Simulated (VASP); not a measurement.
# TaSnO (P4/mmm) in VASP: further runs

The runs below take TaSnO through single point, relaxation of cell and atoms, with PBE.

Everything below comes from runs of VASP 6.6.1. Logs are shortened: lines on timing, memory, paths and dates and some standing lists are left out, and cuts for length are marked.

## Step 1: The cell of the first run

It takes space group P4/mmm (No. 123, tetragonal). Conventional cell: a = 3.963 Å, b = 3.963 Å, c = 4.186 Å, α = 90.00°, β = 90.00°, γ = 90.00°. Within 3.7 Å of Ta (site symmetry 4/mmm) lie 4 Sn at 2.80 Å and 8 O at 3.50 Å. Within 2.9 Å of Sn (site symmetry 4/mmm) lie 2 O at 2.09 Å and 4 Ta at 2.80 Å. O (site symmetry 4/mmm) has 2 Sn at 2.09 Å within 2.8 Å.

The cell was generated, and may not be a known phase.

## Step 2: Single point, PBE

The input, INCAR:

```
  PREC = Accurate
  ENCUT = 600
  EDIFF = 1E-6
  ISMEAR = 0
  SIGMA = 0.2
  LREAL = F
  LASPH = T
  NELM = 120
  ALGO = Normal
  ISIF = 2
  LWAVE = F
  LCHARG = F
  GGA = PE
  NBANDS = 22
  GGA_COMPAT = F
```

The input, KPOINTS:

```
regular mesh
0
Gamma
  5 5 5
```

The input, POSCAR:

```
TaSnO
1.0
    3.9627851334      0.0000000000      0.0000000000
    0.0000000000      3.9627851334      0.0000000000
    0.0000000000      0.0000000000      4.1859584485
Ta Sn O
1 1 1
Direct
    0.0000000000      0.0000000000      0.0000000000
    0.5000000000      0.5000000000      0.0000000000
    0.5000000000      0.5000000000      0.5000000000
```

Potentials or basis: VASP PAW PBE potentials, release 64 (Ta_pv, Sn_d, O).

Command:

```sh
> cat potpaw_PBE.64/Ta_pv/POTCAR potpaw_PBE.64/Sn_d/POTCAR potpaw_PBE.64/O/POTCAR > POTCAR
> mpirun -np 1 vasp_std > vasp.out
```

OUTCAR:

```text
PREC = Accurate
   ENCUT = 600
   EDIFF = 1E-6
   ISMEAR = 0
   LREAL = F
   LASPH = T
   NELM = 120
   ISIF = 2
   GGA = PE

 ion  position               nearest neighbor table
   1  0.000  0.000  0.000-   2 2.80   2 2.80   2 2.80   2 2.80
   2  0.500  0.500  0.000-   3 2.09   3 2.09   1 2.80   1 2.80   1 2.80   1 2.80
   3  0.500  0.500  0.500-   2 2.09   2 2.09

  LATTYP: Found a simple tetragonal cell.
 ALAT       =     3.9627851334
 C/A-ratio  =     1.0563172889

  Lattice vectors:

 A1 = (   3.9627851334,   0.0000000000,   0.0000000000)
 A2 = (   0.0000000000,   3.9627851334,   0.0000000000)
 A3 = (   0.0000000000,   0.0000000000,   4.1859584485)

Analysis of symmetry for initial positions (statically):
=====================================================================
 Subroutine PRICEL returns:
 Original cell was already a primitive cell.

 Routine SETGRP: Setting up the symmetry group for a
 simple tetragonal supercell.

 Subroutine GETGRP returns: Found 16 space group operations
 (whereof 16 operations were pure point group operations)
 out of a pool of 16 trial point group operations.

The static configuration has the point symmetry D_4h.

Analysis of symmetry for dynamics (positions and initial velocities):
=====================================================================
 Subroutine PRICEL returns:
 Original cell was already a primitive cell.

 Routine SETGRP: Setting up the symmetry group for a
 simple tetragonal supercell.

 Subroutine GETGRP returns: Found 16 space group operations
 (whereof 16 operations were pure point group operations)
 out of a pool of 16 trial point group operations.

The dynamic configuration has the point symmetry D_4h.

 Subroutine INISYM returns: Found 16 space group operations
 (whereof 16 operations are pure point group operations),
 and found     1 'primitive' translations

----------------------------------------------------------------------------------------

                                     Primitive cell

  volume of cell :      65.7349

  direct lattice vectors                    reciprocal lattice vectors
     3.962785133  0.000000000  0.000000000     0.252347772  0.000000000  0.000000000
     0.000000000  3.962785133  0.000000000     0.000000000  0.252347772  0.000000000
     0.000000000  0.000000000  4.185958449     0.000000000  0.000000000  0.238893915

  length of vectors
     3.962785133  3.962785133  4.185958449     0.252347772  0.252347772  0.238893915

  position of ions in fractional coordinates (direct lattice)
     0.000000000  0.000000000  0.000000000
     0.500000000  0.500000000  0.000000000
     0.500000000  0.500000000  0.500000000

  ion indices of the primitive-cell ions
   primitive index   ion index
                 1           1
                 2           2
                 3           3

----------------------------------------------------------------------------------------

 KPOINTS: regular mesh

Automatic generation of k-mesh.
 Grid dimensions read from file:
 generate k-points for:    5    5    5

 Generating k-lattice:

  Cartesian coordinates                     Fractional coordinates (reciprocal lattice)
     0.050469554  0.000000000  0.000000000     0.200000000  0.000000000  0.000000000
     0.000000000  0.050469554  0.000000000     0.000000000  0.200000000  0.000000000
     0.000000000  0.000000000  0.047778783     0.000000000  0.000000000  0.200000000

  Length of vectors
     0.050469554  0.050469554  0.047778783

  Shift w.r.t. Gamma in fractional coordinates (k-lattice)
     0.000000000  0.000000000  0.000000000

 Subroutine IBZKPT returns following result:
 ===========================================

 Found     18 irreducible k-points:

 Following reciprocal coordinates:
            Coordinates               Weight
  0.000000  0.000000  0.000000      1.000000
  0.200000  0.000000  0.000000      4.000000
  0.400000  0.000000  0.000000      4.000000
  0.200000  0.200000  0.000000      4.000000
  0.400000  0.200000  0.000000      8.000000
  0.400000  0.400000  0.000000      4.000000
[... 10 lines left out ...]
  0.400000  0.200000  0.400000     16.000000
  0.400000  0.400000  0.400000      8.000000
   k-points           NKPTS =     18   k-points in BZ     NKDIM =     18   number of bands    NBANDS=     22
   number of dos      NEDOS =    301   number of ions     NIONS =      3
   total plane-waves  NPLWV =  36864
   dimension x,y,z NGX =    32 NGY =   32 NGZ =   36
   dimension x,y,z NGXF=    64 NGYF=   64 NGZF=   72
   ions per type =               1   1   1
   NGX,Y,Z   is equivalent  to a cutoff of  13.42, 13.42, 14.30 a.u.
   NGXF,Y,Z  is equivalent  to a cutoff of  26.85, 26.85, 28.59 a.u.
 SYSTEM =  unknown system
   PREC   = accura    normal or accurate (medium, high low for compatibility)
   ISTART =      0    job   : 0-new  1-cont  2-samecut
   ICHARG =      2    charge: 1-file 2-atom 10-const
   ISPIN  =      1    spin polarized calculation?
   LNONCOLLINEAR =      F non collinear calculations
   LSORBIT =      F    spin-orbit coupling
   LASPH  =      T    aspherical Exc in radial PAW
   ENCUT  =  600.0 eV  44.10 Ry    6.64 a.u.   7.91  7.91  8.36*2*pi/ulx,y,z
   NELM   =    120;   NELMIN=  2; NELMDL= -5     # of ELM steps
   EDIFF  = 0.1E-05   stopping-criterion for ELM
   LREAL  =      F    real-space projection
   EDIFFG = 0.1E-04   stopping-criterion for IOM
   NSW    =      0    number of steps for IOM
   IBRION =     -1    ionic relax: 0-MD 1-quasi-New 2-CG
   NFREE  =      0    steps in history (QN), initial steepest desc. (CG)
   ISIF   =      2    stress and relaxation
   ISYM   =      2    0-nonsym 1-usesym 2-fastsym
   POTIM  = 0.5000    time-step for ionic-motion
   TEBEG  =    0.0;   TEEND  =   0.0 temperature during run
   PSTRESS=    0.0 pullay stress
   NELECT =      31.0000    total number of electrons
   NUPDOWN=      -1.0000    fix difference up-down
   EMIN   =  10.00;   EMAX   =-10.00  energy-range for DOS
   EFERMI =   0.00;   METHOD = LEGACY
   ISMEAR =     0;   SIGMA  =   0.20  broadening in eV -4-tet -1-fermi 0-gaus
   EFERMI_NEDOS =   21; number of points for ismear=-14 and -15
   IALGO  =     38    algorithm
   IMIX   =      4    mixing-type and parameters
     AMIX     =   0.40;   BMIX     =  1.00
     AMIX_MAG =   1.60;   BMIX_MAG =  1.00
  volume/ion in A,a.u.               =      21.91       147.87
  Fermi-wavevector in a.u.,A,eV,Ry     =   1.274276  2.408032 22.092849  1.623779
  Thomas-Fermi vector in A             =   2.407053
   LORBIT       =      0    0 simple, 1 ext, 2 COOP (PROOUT), +10 PAW based schemes
   GGA     = PE    functional components
   LHFCALC =     F    Hartree Fock is set to
   AEXX    =    0.0000 exact exchange contribution
   IVDW    =     0    specifies the selected vdW correction
   LEPSILON=     F    determine dielectric tensor
   LRPA    =     F    only Hartree local field effects (RPA)
 non-spin polarized calculation
 Gauss-broadening in eV      SIGMA  =   0.20
  energy-cutoff  :      600.00
  volume of cell :       65.73
 maximum number of plane-waves:      2209
 NGX is ok and might be reduce to    32

 number of electron      30.9999989 magnetization

 Free energy of the ion-electron system (eV)
  ---------------------------------------------------
  ext. energy  EPLUGINS =         0.00000000
  ---------------------------------------------------
  free energy    TOTEN  =       -17.71147524 eV

  energy without entropy =      -17.63777486  energy(sigma->0) =      -17.67462505

 E-fermi :   4.2480     XC(G=0): -10.0286

 val. band max:        4.2390333670   @ k =   0.2000   0.2000   0.4000
 cond. band min:       4.2662763385   @ k =   0.4000   0.2000   0.2000
 fundamental gap:      0.0272429715
 Fermi energy:         4.2479935235

 k-point     1 :       0.0000    0.0000    0.0000
  band No.  band energies     occupation
      1     -31.4376      2.00000
      2     -31.0046      2.00000
      3     -31.0046      2.00000
      4     -16.8295      2.00000
      5     -16.4048      2.00000
      6     -16.3177      2.00000
[... 14 lines left out ...]
     21       9.4705      0.00000
     22       9.7971      0.00000

 k-point     2 :       0.2000    0.0000    0.0000
  band No.  band energies     occupation
      1     -31.4371      2.00000
      2     -31.0154      2.00000
      3     -31.0059      2.00000
      4     -16.8240      2.00000
      5     -16.3878      2.00000
      6     -16.3045      2.00000
[... 14 lines left out ...]
     21       9.8587      0.00000
     22      11.0753      0.00000

 k-point     3 :       0.4000    0.0000    0.0000
  band No.  band energies     occupation
      1     -31.4363      2.00000
      2     -31.0328      2.00000
      3     -31.0080      2.00000
      4     -16.8151      2.00000
      5     -16.3600      2.00000
      6     -16.2829      2.00000
[... 14 lines left out ...]
     21      10.4731      0.00000
     22      11.2260      0.00000

 k-point     4 :       0.2000    0.2000    0.0000
  band No.  band energies     occupation
      1     -31.4366      2.00000
      2     -31.0178      2.00000
      3     -31.0129      2.00000
      4     -16.8208      2.00000
      5     -16.3833      2.00000
      6     -16.2925      2.00000
[... 14 lines left out ...]
     21      10.3717      0.00000
     22      11.8253      0.00000

 k-point     5 :       0.4000    0.2000    0.0000
  band No.  band energies     occupation
      1     -31.4357      2.00000
      2     -31.0307      2.00000
      3     -31.0151      2.00000
      4     -16.8153      2.00000
      5     -16.3762      2.00000
      6     -16.2731      2.00000
[... 14 lines left out ...]
     21      10.3052      0.00000
     22      11.2339      0.00000

 k-point     6 :       0.4000    0.4000    0.0000
  band No.  band energies     occupation
      1     -31.4346      2.00000
      2     -31.0278      2.00000
      3     -31.0259      2.00000
      4     -16.8154      2.00000
      5     -16.4019      2.00000
      6     -16.2571      2.00000
[... 14 lines left out ...]
     21       9.2649      0.00000
     22      12.7168      0.00000

 k-point     7 :       0.0000    0.0000    0.2000
  band No.  band energies     occupation
      1     -31.4409      2.00000
      2     -31.0044      2.00000
      3     -31.0044      2.00000
      4     -16.7003      2.00000
      5     -16.4047      2.00000
      6     -16.3175      2.00000
[... 174 lines left out ...]
      6     -16.3039      2.00000
[... 14 lines left out ...]
     21       8.4765      0.00000
     22      12.0805      0.00000

 k-point    15 :       0.4000    0.0000    0.4000
  band No.  band energies     occupation
      1     -31.4448      2.00000
      2     -31.0321      2.00000
      3     -31.0074      2.00000
      4     -16.4406      2.00000
      5     -16.3597      2.00000
      6     -16.2820      2.00000
[... 14 lines left out ...]
     21      11.5143      0.00000
     22      11.9207      0.00000

 k-point    16 :       0.2000    0.2000    0.4000
  band No.  band energies     occupation
      1     -31.4451      2.00000
      2     -31.0171      2.00000
      3     -31.0122      2.00000
      4     -16.4515      2.00000
      5     -16.3806      2.00000
      6     -16.2920      2.00000
[... 14 lines left out ...]
     21       7.7562      0.00000
     22      12.3196      0.00000

 k-point    17 :       0.4000    0.2000    0.4000
  band No.  band energies     occupation
      1     -31.4441      2.00000
      2     -31.0300      2.00000
      3     -31.0144      2.00000
      4     -16.4426      2.00000
      5     -16.3748      2.00000
      6     -16.2725      2.00000
[... 14 lines left out ...]
     21       9.3924      0.00000
     22      11.3268      0.00000

 k-point    18 :       0.4000    0.4000    0.4000
  band No.  band energies     occupation
      1     -31.4430      2.00000
      2     -31.0271      2.00000
      3     -31.0252      2.00000
      4     -16.4444      2.00000
      5     -16.4008      2.00000
      6     -16.2617      2.00000
[... 14 lines left out ...]
     21       8.3380      0.00000
     22       9.9422      0.00000

------------------------ aborting loop because EDIFF is reached ----------------------------------------

  FORCE on cell =-STRESS in cart. coord.  units (eV):
  Direction    XX          YY          ZZ          XY          YZ          ZX
  --------------------------------------------------------------------------------------
  -------------------------------------------------------------------------------------
  Total        0.2493011      0.2493011      0.1299576      0.0000000      0.0000000      0.0000000
  in kB        6.0762940      6.0762940      3.1674975      0.0000000      0.0000000      0.0000000
  external PRESSURE =       5.1066952 kB  Pullay stress =       0.0000000 kB

 VOLUME and BASIS-vectors are now :
 -----------------------------------------------------------------------------
  energy-cutoff  :      600.00
  volume of cell :       65.73
      direct lattice vectors                 reciprocal lattice vectors
     3.962785133  0.000000000  0.000000000     0.252347772  0.000000000  0.000000000
     0.000000000  3.962785133  0.000000000     0.000000000  0.252347772  0.000000000
     0.000000000  0.000000000  4.185958449     0.000000000  0.000000000  0.238893915

 POSITION                                       TOTAL-FORCE (eV/Angst)
 -----------------------------------------------------------------------------------
      0.00000      0.00000      0.00000         0.000000      0.000000      0.000000
      1.98139      1.98139      0.00000         0.000000      0.000000      0.000000
      1.98139      1.98139      2.09298         0.000000      0.000000      0.000000
 -----------------------------------------------------------------------------------
    total drift:                                0.000000     -0.000000     -0.000000

  FREE ENERGIE OF THE ION-ELECTRON SYSTEM (eV)
  ---------------------------------------------------
  free  energy   TOTEN  =       -17.7114752374 eV

  energy  without entropy=      -17.6377748572  energy(sigma->0) =      -17.67462505
```

Run time: 25 s. Hardware: 1 thread of Intel Xeon (Emerald Rapids), shared host; peak memory 0.2 GiB.

Results:

```yaml
Free_energy: -17.7115 eV
Pressure: 0.5 GPa
Band_gap_on_the_k_mesh: zero (an odd number of electrons rules out a gap without spin polarisation)
```

Caveat: spin-orbit coupling is left out, which moves the levels of the heavy elements.

(Part 1 of 2 ends here.)

The gap in the log of VASP goes by the Fermi energy; the results here count the filled bands.